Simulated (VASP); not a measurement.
# Ta2Nb3B (P6/mmm) in VASP: notebook

Ta2Nb3B is run at these levels: PBE; tasks: single point.

Program: VASP 6.6.1. These are calculated values, not measurements. Logs are shortened: lines on timing, memory, paths and dates and some standing lists are left out, and cuts for length are marked.

### 1 The cell of the first run

It takes space group P6/mmm (No. 191, hexagonal). Conventional cell: a = 4.709 Å, b = 4.709 Å, c = 9.008 Å, α = 90.00°, β = 90.00°, γ = 120.00°. Within 3.7 Å of Ta (site symmetry -6m2) lie 3 Ta at 2.72 Å and 9 Nb at 2.72 to 3.64 Å. Within 2.8 Å of Nb (site symmetry 6mm) lie 1 B at 2.08 Å and 1 Nb at 2.42 Å. Nb (site symmetry 6/mmm) has 2 Nb at 2.42 Å and 6 Ta at 2.72 Å within 3.2 Å. Within 2.8 Å of B (site symmetry 6/mmm) lie 2 Nb at 2.08 Å.

The cell was generated, and may not be a known phase.

### 2 Single point, PBE

Input file INCAR:

```
SYSTEM = Ta2Nb3B
ALGO     = Normal         ! electronic algorithm
EDIFF    = 1E-6           ! SCF threshold, eV
ENCUT    = 500            ! plane-wave cutoff, eV
GGA      = PE             ! functional
GGA_COMPAT= .False.      
ISIF     = 2              ! what is computed and relaxed
ISMEAR   = 0              ! smearing method
LASPH    = .True.         ! aspherical terms in the spheres
LCHARG   = .True.         ! write CHGCAR
LELF     = .True.         ! ELF
LREAL    = .False.        ! projectors in reciprocal space
LVHAR    = .True.       
LWAVE    = .False.        ! write WAVECAR
NBANDS   = 41             ! bands
NELM     = 120            ! most SCF steps
PREC     = Accurate       ! precision mode
SIGMA    = 0.2            ! smearing width, eV
```

Input file KPOINTS:

```
k-points
0
Gamma
  5 5 2
  0 0 0
```

Input file POSCAR:

```
Ta2Nb3B
1.0
    4.7092906046     -0.0000000035      0.0000000000
   -2.3546452993      4.0783652991      0.0000000000
    0.0000000000      0.0000000000      9.0083049865
Ta Nb B
2 3 1
Direct
    0.3333333333      0.6666666667      0.0000000000
    0.6666666667      0.3333333333      0.0000000000
    0.0000000000      0.0000000000      0.7311435475
    0.0000000000      0.0000000000      0.2688564525
    0.0000000000      0.0000000000      0.0000000000
    0.0000000000      0.0000000000      0.5000000000
```

Potentials or basis: VASP PAW PBE potentials, release 64 (Ta_pv, Nb_sv, B).

Run with:

```
cat potpaw_PBE.64/Ta_pv/POTCAR potpaw_PBE.64/Nb_sv/POTCAR potpaw_PBE.64/B/POTCAR > POTCAR
mpirun -np 1 vasp_std > vasp.out
```

OUTCAR:

```text
SYSTEM = Ta2Nb3B
   EDIFF = 1E-6
   ENCUT = 500
   GGA = PE
   ISIF = 2
   ISMEAR = 0
   LASPH = .True.
   LREAL = .False.
   NELM = 120
   PREC = Accurate

 ion  position               nearest neighbor table
   1  0.333  0.667  0.000-   2 2.72   2 2.72   5 2.72   5 2.72   5 2.72   2 2.72
   2  0.667  0.333  0.000-   1 2.72   1 2.72   5 2.72   5 2.72   5 2.72   1 2.72
   3  0.000  0.000  0.731-   6 2.08   5 2.42
   4  0.000  0.000  0.269-   6 2.08   5 2.42
   5  0.000  0.000  0.000-   3 2.42   4 2.42   1 2.72   2 2.72   1 2.72   2 2.72   2 2.72   1 2.72

   6  0.000  0.000  0.500-   3 2.08   4 2.08

  LATTYP: Found a hexagonal cell.
 ALAT       =     4.7092906046
 C/A-ratio  =     1.9128794001

  Lattice vectors:

 A1 = (   4.7092906046,  -0.0000000035,   0.0000000000)
 A2 = (  -2.3546452993,   4.0783652991,   0.0000000000)
 A3 = (   0.0000000000,   0.0000000000,   9.0083049865)

Analysis of symmetry for initial positions (statically):
=====================================================================
 Subroutine PRICEL returns:
 Original cell was already a primitive cell.

 Routine SETGRP: Setting up the symmetry group for a
 hexagonal supercell.

 Subroutine GETGRP returns: Found 24 space group operations
 (whereof 24 operations were pure point group operations)
 out of a pool of 24 trial point group operations.

The static configuration has the point symmetry D_6h.

Analysis of symmetry for dynamics (positions and initial velocities):
=====================================================================
 Subroutine PRICEL returns:
 Original cell was already a primitive cell.

 Routine SETGRP: Setting up the symmetry group for a
 hexagonal supercell.

 Subroutine GETGRP returns: Found 24 space group operations
 (whereof 24 operations were pure point group operations)
 out of a pool of 24 trial point group operations.

The dynamic configuration has the point symmetry D_6h.

 Subroutine INISYM returns: Found 24 space group operations
 (whereof 24 operations are pure point group operations),
 and found     1 'primitive' translations

----------------------------------------------------------------------------------------

                                     Primitive cell

  volume of cell :     173.0154

  direct lattice vectors                    reciprocal lattice vectors
     4.709290605 -0.000000003  0.000000000     0.212346208  0.122598140  0.000000000
    -2.354645299  4.078365299  0.000000000     0.000000000  0.245196280  0.000000000
     0.000000000  0.000000000  9.008304987     0.000000000  0.000000000  0.111008675

  length of vectors
     4.709290605  4.709290605  9.008304987     0.245196280  0.245196280  0.111008675

  position of ions in fractional coordinates (direct lattice)
     0.333333333  0.666666667  0.000000000
     0.666666667  0.333333333  0.000000000
     0.000000000  0.000000000  0.731143547
     0.000000000  0.000000000  0.268856453
     0.000000000  0.000000000  0.000000000
     0.000000000  0.000000000  0.500000000

  ion indices of the primitive-cell ions
   primitive index   ion index
                 1           1
                 2           2
                 3           3
                 4           4
                 5           5
                 6           6

----------------------------------------------------------------------------------------

 KPOINTS: k-points

Automatic generation of k-mesh.
 Grid dimensions read from file:
 generate k-points for:    5    5    2

 Generating k-lattice:

  Cartesian coordinates                     Fractional coordinates (reciprocal lattice)
     0.042469242  0.024519628  0.000000000     0.200000000  0.000000000  0.000000000
     0.000000000  0.049039256  0.000000000     0.000000000  0.200000000  0.000000000
     0.000000000  0.000000000  0.055504337     0.000000000  0.000000000  0.500000000

  Length of vectors
     0.049039256  0.049039256  0.055504337

  Shift w.r.t. Gamma in fractional coordinates (k-lattice)
     0.000000000  0.000000000  0.000000000

 Subroutine IBZKPT returns following result:
 ===========================================

 Found     10 irreducible k-points:

 Following reciprocal coordinates:
            Coordinates               Weight
  0.000000  0.000000  0.000000      1.000000
  0.200000 -0.000000  0.000000      6.000000
  0.400000 -0.000000  0.000000      6.000000
  0.200000  0.200000  0.000000      6.000000
  0.400000  0.200000  0.000000      6.000000
  0.000000  0.000000  0.500000      1.000000
  0.200000 -0.000000  0.500000      6.000000
  0.400000 -0.000000  0.500000      6.000000
  0.200000  0.200000  0.500000      6.000000
  0.400000  0.200000  0.500000      6.000000
   k-points           NKPTS =     10   k-points in BZ     NKDIM =     10   number of bands    NBANDS=     41
   number of dos      NEDOS =    301   number of ions     NIONS =      6
   total plane-waves  NPLWV =  90720
   dimension x,y,z NGX =    36 NGY =   36 NGZ =   70
   dimension x,y,z NGXF=    72 NGYF=   72 NGZF=  140
   ions per type =               2   3   1
   NGX,Y,Z   is equivalent  to a cutoff of  12.71, 12.71, 12.92 a.u.
   NGXF,Y,Z  is equivalent  to a cutoff of  25.42, 25.42, 25.84 a.u.
 SYSTEM =  Ta2Nb3B
   PREC   = accura    normal or accurate (medium, high low for compatibility)
   ISTART =      0    job   : 0-new  1-cont  2-samecut
   ICHARG =      2    charge: 1-file 2-atom 10-const
   ISPIN  =      1    spin polarized calculation?
   LNONCOLLINEAR =      F non collinear calculations
   LSORBIT =      F    spin-orbit coupling
   LASPH  =      T    aspherical Exc in radial PAW
   ENCUT  =  500.0 eV  36.75 Ry    6.06 a.u.   8.59  8.59 16.42*2*pi/ulx,y,z
   NELM   =    120;   NELMIN=  2; NELMDL= -5     # of ELM steps
   EDIFF  = 0.1E-05   stopping-criterion for ELM
   LREAL  =      F    real-space projection
   EDIFFG = 0.1E-04   stopping-criterion for IOM
   NSW    =      0    number of steps for IOM
   IBRION =     -1    ionic relax: 0-MD 1-quasi-New 2-CG
   NFREE  =      0    steps in history (QN), initial steepest desc. (CG)
   ISIF   =      2    stress and relaxation
   ISYM   =      2    0-nonsym 1-usesym 2-fastsym
   POTIM  = 0.5000    time-step for ionic-motion
   TEBEG  =    0.0;   TEEND  =   0.0 temperature during run
   PSTRESS=    0.0 pullay stress
   NELECT =      64.0000    total number of electrons
   NUPDOWN=      -1.0000    fix difference up-down
   EMIN   =  10.00;   EMAX   =-10.00  energy-range for DOS
   EFERMI =   0.00;   METHOD = LEGACY
   ISMEAR =     0;   SIGMA  =   0.20  broadening in eV -4-tet -1-fermi 0-gaus
   EFERMI_NEDOS =   21; number of points for ismear=-14 and -15
   IALGO  =     38    algorithm
   IMIX   =      4    mixing-type and parameters
     AMIX     =   0.40;   BMIX     =  1.00
     AMIX_MAG =   1.60;   BMIX_MAG =  1.00
  volume/ion in A,a.u.               =      28.84       194.59
  Fermi-wavevector in a.u.,A,eV,Ry     =   1.175186  2.220779 18.790489  1.381062
  Thomas-Fermi vector in A             =   2.311571
   LORBIT       =      0    0 simple, 1 ext, 2 COOP (PROOUT), +10 PAW based schemes
   GGA     = PE    functional components
   LHFCALC =     F    Hartree Fock is set to
   AEXX    =    0.0000 exact exchange contribution
   IVDW    =     0    specifies the selected vdW correction
   LEPSILON=     F    determine dielectric tensor
   LRPA    =     F    only Hartree local field effects (RPA)
 non-spin polarized calculation
 Gauss-broadening in eV      SIGMA  =   0.20
  energy-cutoff  :      500.00
  volume of cell :      173.02
 maximum number of plane-waves:      4424
 NGX is ok and might be reduce to    36

 number of electron      63.9999996 magnetization

 Free energy of the ion-electron system (eV)
  ---------------------------------------------------
  ext. energy  EPLUGINS =         0.00000000
  ---------------------------------------------------
  free energy    TOTEN  =       -48.82838519 eV

  energy without entropy =      -48.66463573  energy(sigma->0) =      -48.74651046

 E-fermi :   3.2674     XC(G=0):  -9.0926

 val. band max:        3.2362947803   @ k =   0.4000  -0.0000   0.0000
 cond. band min:       3.2676213081   @ k =   0.4000  -0.0000   0.5000
 fundamental gap:      0.0313265278
 Fermi energy:         3.2674163841

 k-point     1 :       0.0000    0.0000    0.0000
  band No.  band energies     occupation
      1     -52.0637      2.00000
      2     -52.0370      2.00000
      3     -50.7269      2.00000
      4     -31.4711      2.00000
      5     -31.4711      2.00000
      6     -31.2226      2.00000
[... 33 lines left out ...]
     40       4.4535      0.00000
     41       5.2956      0.00000

 k-point     2 :       0.2000   -0.0000    0.0000
  band No.  band energies     occupation
      1     -52.0637      2.00000
      2     -52.0370      2.00000
      3     -50.7278      2.00000
      4     -31.5309      2.00000
      5     -31.4436      2.00000
      6     -31.2032      2.00000
[... 33 lines left out ...]
     40       4.9076      0.00000
     41       5.4180      0.00000

 k-point     3 :       0.4000   -0.0000    0.0000
  band No.  band energies     occupation
      1     -52.0637      2.00000
      2     -52.0369      2.00000
      3     -50.7294      2.00000
      4     -31.6118      2.00000
      5     -31.3124      2.00000
      6     -31.1590      2.00000
[... 33 lines left out ...]
     40       5.3045      0.00000
     41       5.9484      0.00000

 k-point     4 :       0.2000    0.2000    0.0000
  band No.  band energies     occupation
      1     -52.0637      2.00000
      2     -52.0369      2.00000
      3     -50.7291      2.00000
      4     -31.5670      2.00000
      5     -31.3743      2.00000
      6     -31.1700      2.00000
[... 209 lines left out ...]
     40       5.4728      0.00000
     41       5.5404      0.00000

 k-point     9 :       0.2000    0.2000    0.5000
  band No.  band energies     occupation
      1     -52.0639      2.00000
      2     -52.0367      2.00000
      3     -50.7291      2.00000
      4     -31.5670      2.00000
      5     -31.3743      2.00000
      6     -31.1700      2.00000
[... 33 lines left out ...]
     40       5.3596      0.00000
     41       5.4900      0.00000

 k-point    10 :       0.4000    0.2000    0.5000
  band No.  band energies     occupation
      1     -52.0639      2.00000
      2     -52.0367      2.00000
      3     -50.7299      2.00000
      4     -31.5819      2.00000
      5     -31.2356      2.00000
      6     -31.1331      2.00000
[... 33 lines left out ...]
     40       5.4674      0.00000
     41       5.6355      0.00000

------------------------ aborting loop because EDIFF is reached ----------------------------------------

  FORCE on cell =-STRESS in cart. coord.  units (eV):
  Direction    XX          YY          ZZ          XY          YZ          ZX
  --------------------------------------------------------------------------------------
  -------------------------------------------------------------------------------------
  Total        0.0644548      0.0644548     -0.0824408     -0.0000000      0.0000000      0.0000000
  in kB        0.5968715      0.5968715     -0.7634280     -0.0000000      0.0000000      0.0000000
  external PRESSURE =       0.1434383 kB  Pullay stress =       0.0000000 kB

 VOLUME and BASIS-vectors are now :
 -----------------------------------------------------------------------------
  energy-cutoff  :      500.00
  volume of cell :      173.02
      direct lattice vectors                 reciprocal lattice vectors
     4.709290605 -0.000000003  0.000000000     0.212346208  0.122598140  0.000000000
    -2.354645299  4.078365299  0.000000000     0.000000000  0.245196280  0.000000000
     0.000000000  0.000000000  9.008304987     0.000000000  0.000000000  0.111008675

 POSITION                                       TOTAL-FORCE (eV/Angst)
 -----------------------------------------------------------------------------------
      0.00000      2.71891      0.00000         0.000000      0.000000      0.000000
      2.35465      1.35946      0.00000        -0.000000     -0.000000      0.000000
      0.00000      0.00000      6.58636         0.000000     -0.000000      0.002151
      0.00000      0.00000      2.42194        -0.000000     -0.000000     -0.002151
      0.00000      0.00000      0.00000        -0.000000      0.000000      0.000000
      0.00000      0.00000      4.50415        -0.000000      0.000000      0.000000
 -----------------------------------------------------------------------------------
    total drift:                                0.000000      0.000000      0.000000

  FREE ENERGIE OF THE ION-ELECTRON SYSTEM (eV)
  ---------------------------------------------------
  free  energy   TOTEN  =       -48.8283851851 eV

  energy  without entropy=      -48.6646357306  energy(sigma->0) =      -48.74651046
```

Wall time 2 min (1 thread of Intel Xeon (Emerald Rapids), shared host); peak memory 0.31 GiB.

Results:

| Property | Result |
| --- | --- |
| Free energy | -48.8284 eV |
| Pressure | 0.0 GPa |
| Band gap on the k mesh | zero (bands 32 and 33 overlap by 0.83 eV) |

Forces on the atoms (eV/Å):
```
Ta   0.000  0.000  0.000
Ta   0.000  0.000  0.000
Nb   0.000  0.000  0.002
Nb   0.000  0.000 -0.002
Nb   0.000  0.000  0.000
B    0.000  0.000  0.000
```

Caveat: spin-orbit coupling is left out, which moves the levels of the heavy elements.

### 3 Single point, PBE

This run uses another cell than the first one, of 17.56 Å³/atom.

Input file INCAR:

```
SYSTEM = Ta2Nb3B
PREC     = Accurate       ! precision mode
ENCUT    = 500            ! plane-wave cutoff, eV
EDIFF    = 1E-6           ! SCF threshold, eV
ISMEAR   = 0              ! smearing method
SIGMA    = 0.2            ! smearing width, eV
LREAL    = .False.        ! projectors in reciprocal space
LASPH    = .True.         ! aspherical terms in the spheres
NELM     = 120            ! most SCF steps
ALGO     = Normal         ! electronic algorithm
ISIF     = 2              ! what is computed and relaxed
LWAVE    = .False.        ! write WAVECAR
LCHARG   = .False.        ! write CHGCAR
GGA      = PE             ! functional
NBANDS   = 41             ! bands
GGA_COMPAT= .False.
```

Input file KPOINTS:

```
Automatic mesh
0
Gamma
  5 5 2
  0 0 0
```

Input file POSCAR:

```
Ta2Nb3B
1.0
    4.7236738696      0.0000000033      0.0000000000
   -2.3618369377      4.0908215686      0.0000000000
    0.0000000000      0.0000000000      5.4535145967
Ta Nb B
2 3 1
Direct
    0.3333333333      0.6666666667      0.5000000000
    0.6666666667      0.3333333333      0.5000000000
    0.3333333333      0.6666666667      0.0000000000
    0.6666666667      0.3333333333      0.0000000000
    0.0000000000      0.0000000000      0.0000000000
    0.0000000000      0.0000000000      0.5000000000
```

Potentials or basis: VASP PAW PBE potentials, release 64 (Ta_pv, Nb_sv, B).

Run with:

```
cat potpaw_PBE.64/Ta_pv/POTCAR potpaw_PBE.64/Nb_sv/POTCAR potpaw_PBE.64/B/POTCAR > POTCAR
mpirun -np 1 vasp_std > vasp.out
```

Run time: 1.8 min. Hardware: 1 thread of Intel Xeon 8481C, shared host; peak memory 0.23 GiB.

Results (log left out):

| Item | Value |
| --- | --- |
| Free energy | -55.5217 eV |
| Pressure | 0.2 GPa |
| Band gap on the k mesh | zero (bands 32 and 33 overlap by 0.77 eV) |

Stress tensor (GPa, compression positive):
```
0.20 0.00 0.00
0.00 0.20 0.00
0.00 0.00 0.33
```

Levels at points of the mesh, in eV from the Fermi level:
```csv
k point,band 28,band 29,band 30,band 31,band 32,band 33,band 34,band 35
"(0.00, 0.00, 0.00)",-1.76,-1.76,-0.80,-0.80,0.13,0.13,0.21,0.24
"(0.00, 0.00, 0.50)",-1.29,-0.62,-0.62,0.04,0.04,0.19,0.35,0.35
```

Caveat: the k points lie up to 0.58 Å⁻¹ apart, too coarse for converged energies and pressures of a metal; spin-orbit coupling is left out, which moves the levels of the heavy elements.

### 4 Single point, PBE

This run uses another cell than the first one, of 19.80 Å³/atom.

Input file INCAR:

```
PREC     = Accurate       # precision mode
ENCUT    = 500            # plane-wave cutoff, eV
EDIFF    = 1E-6           # SCF threshold, eV
ISMEAR   = 0              # smearing method
SIGMA    = 0.2            # smearing width, eV
LREAL    = False          # projectors in reciprocal space
LASPH    = True           # aspherical terms in the spheres
NELM     = 120            # most SCF steps
ALGO     = Normal         # electronic algorithm
ISIF     = 2              # what is computed and relaxed
LWAVE    = False          # write WAVECAR
LCHARG   = False          # write CHGCAR
GGA      = PE             # functional
NBANDS   = 41             # bands
GGA_COMPAT= False
```

Input file KPOINTS:

```
regular mesh
0
Gamma
  4 4 3
```

Input file POSCAR:

```
Ta2Nb3B
1.0
    5.2666754564     -0.0000000036      0.0000000000
   -2.6333377251      4.5610747405      0.0000000000
    0.0000000000      0.0000000000      4.9455495913
Ta Nb B
2 3 1
Direct
    0.3333333333      0.6666666667      0.5000000000
    0.6666666667      0.3333333333      0.5000000000
    0.5000000000      0.0000000000      0.0000000000
    0.0000000000      0.5000000000      0.0000000000
    0.5000000000      0.5000000000      0.0000000000
    0.0000000000      0.0000000000      0.0000000000
```

Run with:

```
cat potpaw_PBE.64/Ta_pv/POTCAR potpaw_PBE.64/Nb_sv/POTCAR potpaw_PBE.64/B/POTCAR > POTCAR
mpirun -np 1 vasp_std > vasp.out
```

Wall time 47 s (1 thread of Intel Xeon 8481C, shared host); peak memory 0.24 GiB.

The run converged. Its results:

- Free energy: -55.1792 eV
- Pressure: 0.2 GPa
- Band gap on the k mesh: zero (bands 32 and 33 overlap by 0.59 eV)

Stress tensor (GPa, compression positive):
```
0.28 0.00 0.00
0.00 0.28 0.00
0.00 0.00 0.12
```

Levels at points of the mesh, in eV from the Fermi level:
```
           k point  band 28  band 29  band 30  band 31  band 32  band 33  band 34  band 35  band 36  band 37
(0.00, 0.00, 0.00)    -0.96    -0.52    -0.52     0.03     0.05     0.05     0.36     0.48     1.91     1.91
(0.50, 0.00, 0.00)    -1.14    -1.04    -0.52    -0.20    -0.11     0.34     0.62     1.11     1.49     1.85
```

Caveat: the k points lie up to 0.42 Å⁻¹ apart, too coarse for converged energies and pressures of a metal; spin-orbit coupling is left out, which moves the levels of the heavy elements.

### 5 Overview

```csv
cell,k mesh,gap on the mesh (eV),pressure (GPa)
"a = 4.709, b = 4.709, c = 9.008 Å, angles 90.0, 90.0, 120.0°, 6 atoms, atomic positions A",5 × 5 × 2,none,0.0
"a = 4.724, b = 4.724, c = 5.454 Å, angles 90.0, 90.0, 120.0°, 6 atoms, atomic positions B",5 × 5 × 2,none,0.2
"a = 5.267, b = 5.267, c = 4.946 Å, angles 90.0, 90.0, 120.0°, 6 atoms, atomic positions C",4 × 4 × 3,none,0.2
```

Alike in all rows: task single point; level PBE; potentials or basis VASP PAW PBE potentials, release 64 (Ta_pv, Nb_sv, B); no spin polarisation; cutoff (eV) 500; smearing gaussian 0.2 eV.

Caveats: some runs use coarse meshes; spin-orbit coupling is left out, which moves the levels of the heavy elements.

Absolute energies hang on the potentials; compare differences alone.

The gap in the log of VASP goes by the Fermi energy; the results here count the filled bands.